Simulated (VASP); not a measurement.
Here is a VASP 6.6.1 calculation.

Contents of INCAR:

```
PREC = Accurate
ENCUT = 520
EDIFF = 1E-7
ISMEAR = 0
SIGMA = 0.1
LREAL = False
LASPH = True
NELM = 80
ALGO = Fast
ISIF = 2
LWAVE = False
LCHARG = False
GGA = PE
NBANDS = 42
```

KPOINTS

```
regular mesh
0
Gamma
  4 4 4
```

The input POSCAR:

```
Ca4YB4
1.0
    5.6708369624     -2.5864173409      0.0000000000
    5.6708369624      2.5864173409      0.0000000000
   -0.2010548258      0.0000000000      6.2265482983
Ca Y B
4 1 4
Direct
    0.3469626147      0.3469626147      0.2209490730
    0.6530373853      0.6530373853      0.7790509270
    0.3428100170      0.3428100170      0.7652569940
    0.6571899830      0.6571899830      0.2347430060
    0.0000000000      0.0000000000      0.5000000000
    0.8717493355      0.8717493355      0.0121506401
    0.1282506645      0.1282506645      0.9878493599
    0.1604698210      0.8395301790      0.0000000000
    0.8395301790      0.1604698210      0.0000000000
```

Potentials or basis: VASP PAW PBE potentials, release 64 (Ca_sv, Y_sv, B).

Run with:

```sh
$ cat potpaw_PBE.64/Ca_sv/POTCAR potpaw_PBE.64/Y_sv/POTCAR potpaw_PBE.64/B/POTCAR > POTCAR
$ mpirun -np 1 vasp_std > vasp.out
```

Question: Predict the pressure.

Answer: 0.3 GPa.

Question: Estimate the band gap on the k mesh.

Answer: Zero (an odd number of electrons rules out a gap without spin polarisation).

Question: Predict the largest force.

Answer: 0.110 eV/Å.

Stress tensor (GPa, compression positive):
```
 0.58  0.00 -0.08
 0.00  0.29  0.00
-0.08  0.00  0.14
```

Caveat: an odd number of electrons without spin polarisation forces a metal; a magnetic or distorted state may lie lower.

The PBE single point behind this (9 atoms in its input) needed 16 min of wall time on one MPI rank of AMD EPYC 9R45 (Zen 5). The host was shared with other jobs.
